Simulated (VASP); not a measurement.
Set up this calculation in VASP 6.6.1, as the native input.

| Item | Value |
| --- | --- |
| Task | single point |
| Functional | PBE |
| Potentials or basis | VASP PAW PBE potentials, release 64 (Zr_sv, Br, Cl) |
| Cutoff | 500 eV |
| k mesh | 4 × 4 × 4 |
| Occupations | gaussian, width 0.1 eV |
| Spin | collinear spin |
| Starting moments | [1.0, 0.0, 0.0, 0.0, 0.0] μB |
| Dipole correction | no |
| Further INCAR settings | ALGO = Normal; EDIFF = 1e-06; NBANDS = 32 |

The structure of ZrBrCl3 lies in POSCAR:

```
ZrBrCl3
1.0
    5.1795106800      0.0000000000      0.0000000000
    0.0000000000      5.1795106800      0.0000000000
    0.0000000000      0.0000000000      5.1795106800
Zr Br Cl
1 1 3
Direct
    0.0000000000      0.0000000000      0.0000000000
    0.5000000000      0.5000000000      0.5000000000
    0.0000000000      0.5000000000      0.5000000000
    0.5000000000      0.5000000000      0.0000000000
    0.5000000000      0.0000000000      0.5000000000
```

The cell was generated, and may not be a known phase.

The input as run:

INCAR

```
SYSTEM = ZrBrCl3
ALGO     = Normal         ! electronic algorithm
EDIFF    = 1E-6           ! SCF threshold, eV
ENCUT    = 500            ! plane-wave cutoff, eV
GGA      = PE             ! functional
GGA_COMPAT= .False.      
ISIF     = 2              ! what is computed and relaxed
ISMEAR   = 0              ! smearing method
ISPIN    = 2              ! spin polarisation
LASPH    = .True.         ! aspherical terms in the spheres
LCHARG   = .False.        ! write CHGCAR
LMAXMIX  = 4              ! l up to which the mixer works
LORBIT   = 11             ! projections on sites
LREAL    = .False.        ! projectors in reciprocal space
LWAVE    = .False.        ! write WAVECAR
MAGMOM   = 1 0 0 0 0      ! initial moments
NBANDS   = 32             ! bands
NELM     = 200            ! most SCF steps
PREC     = Accurate       ! precision mode
SIGMA    = 0.1            ! smearing width, eV
```

KPOINTS

```
k-points
0
Gamma
  4 4 4
  0 0 0
```

Potentials or basis: VASP PAW PBE potentials, release 64 (Zr_sv, Br, Cl).

Command:

```console
$ cat potpaw_PBE.64/Zr_sv/POTCAR potpaw_PBE.64/Br/POTCAR potpaw_PBE.64/Cl/POTCAR > POTCAR
$ mpirun -np 1 vasp_std > vasp.out
```

Results of the run:

The pressure is 3.4 GPa, the net moment is 2.20 μB per cell and the site moments are Zr +1.61; Br -0.01; Cl -0.02 μB. The valence electrons inside the program's atomic spheres are Zr 9.60; Br 4.79; Cl 5.05.

Caveat: the cell stands under pressure.

Run time: 2.3 min on 1 thread of Intel Xeon 8481C, on a shared host, peak memory 0.32 GiB.
